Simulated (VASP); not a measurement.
Wanted: the native input for a VASP 6.6.1 run.

| Property | Result |
| --- | --- |
| Task | single point |
| Functional | r2SCAN |
| Potentials or basis | VASP PAW PBE potentials, release 64 (Te) |
| Cutoff | 520 eV |
| k mesh | 10 × 10 × 10 |
| Occupations | fermi-dirac, width 0.1 eV |
| Spin | no spin polarisation |
| Dipole correction | no |
| Further INCAR settings | ALGO = Normal; EDIFF = 1e-06; NBANDS = 9 |

Crystal: Te.

```xyz
1
Lattice="3.1891 0.0000 0.0000 0.0000 3.1891 0.0000 0.0000 0.0000 3.1891" Properties=species:S:1:pos:R:3 pbc="T T T"
Te    0.0000    0.0000    0.0000
```

This isn't the form of Te at room conditions, which is trigonal, of chains.

These files were run (other wordings do the same):

POSCAR

```
Te
1.0
    3.1890901194      0.0000000000      0.0000000000
    0.0000000000      3.1890901194      0.0000000000
    0.0000000000      0.0000000000      3.1890901194
Te
1
Direct
    0.0000000000      0.0000000000      0.0000000000
```

INCAR.step1

```
  PREC = Accurate
  ENCUT = 520
  ISMEAR = -1
  SIGMA = 0.1
  LREAL = F
  LASPH = T
  NELM = 80
  NBANDS = 9
  GGA = PE
  ALGO = Normal
  EDIFF = 1E-4
  LWAVE = T
  LCHARG = F
```

INCAR.step2

```
  PREC = Accurate
  ENCUT = 520
  EDIFF = 1E-6
  ISMEAR = -1
  SIGMA = 0.1
  LREAL = F
  LASPH = T
  NELM = 80
  ALGO = Normal
  ISIF = 2
  LWAVE = F
  LCHARG = F
  METAGGA = R2SCAN
  LMIXTAU = T
  NBANDS = 9
  ISTART = 1
```

KPOINTS

```
Automatic mesh
0
Gamma
  10 10 10
```

Potentials or basis: VASP PAW PBE potentials, release 64 (Te).

Command:

```console
$ cat potpaw_PBE.64/Te/POTCAR > POTCAR
$ cp INCAR.step1 INCAR
$ mpirun -np 1 vasp_std > vasp.out
$ cp INCAR.step2 INCAR
$ mpirun -np 1 vasp_std > vasp.out
```

It gave:

```json
{
 "Pressure": "0.0 GPa",
 "Band gap on the k mesh": "zero (bands 3 and 4 overlap by 5.95 eV)"
}
```

Caveat: the PAW data sets were made with another functional, which shifts forces and pressure a little; spin-orbit coupling is left out, which moves the levels of the heavy elements.

It took 32 s on 1 thread of AMD EPYC 7R13 Processor (Zen 3), with other jobs on the host, peak memory 0.12 GiB.
